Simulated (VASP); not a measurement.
Write the native input for VASP 6.6.1 that does the following.

* Task: single point
* Functional: PBE
* Dispersion: D3(BJ)
* Potentials or basis: VASP PAW PBE potentials, release 64 (Sn_d, O)
* Cutoff: 520 eV
* k mesh: 7 × 8 × 1
* Occupations: gaussian, width 0.05 eV
* Spin: no spin polarisation
* Dipole correction: yes
* Further INCAR settings: ALGO = Normal; EDIFF = 1e-06; NBANDS = 50; NELMDL = -8

The structure of SnO lies in POSCAR:

```
SnO
1.0
    3.9397257363      0.0000000000      0.0000000000
    0.0000000000      3.3762903393      0.0000000000
    0.0000000000      0.0000000000     22.8268120960
Sn O
4 4
Direct
    0.1289479772      0.2500000000      0.3138154385
    0.6289479772      0.7500000000      0.1971365945
    1.2956146439      1.2500000000      0.5969651846
    0.7956146439      0.7500000000      0.4802863405
    0.4310520228      0.7500000000      0.2846288094
   -0.0689479772      0.2500000000      0.2263232236
    0.9935105983      0.7500000000      0.5677785554
    1.4935105983      1.2500000000      0.5094729697
```

This cell differs from its parent crystal: layers slid over each other.

The input as run:

INCAR

```
SYSTEM = SnO
PREC = Accurate
ENCUT = 520
EDIFF = 1E-6
ISMEAR = 0
SIGMA = 0.05
LREAL = .False.
LASPH = .True.
NELM = 120
ALGO = Normal
ISIF = 2
LWAVE = .False.
LCHARG = .False.
LDIPOL = .True.
IDIPOL = 3
DIPOL = 0.5 0.5 0.397
GGA = PE
IVDW = 12
NBANDS = 50
GGA_COMPAT = .False.
NELMDL = -8
```

KPOINTS

```
regular mesh
0
Gamma
  7 8 1
  0 0 0
```

Potentials or basis: VASP PAW PBE potentials, release 64 (Sn_d, O).

Command:

```bash
$ cat potpaw_PBE.64/Sn_d/POTCAR potpaw_PBE.64/O/POTCAR > POTCAR
$ mpirun -np 1 vasp_std > vasp.out
```

Results of the run:

* Largest force: 0.148 eV/Å
* Band gap on the k mesh: 2.23 eV (least direct gap 2.60 eV)
* Dispersion energy per atom: -0.169 eV

Caveat: the cell differs from its parent crystal (layers slid over each other); spin-orbit coupling is left out, which moves the levels of the heavy elements.

Wall time 19 min on 1 thread of Oxide Virtual Turin-like Processor, on a shared host, peak memory 0.5 GiB.
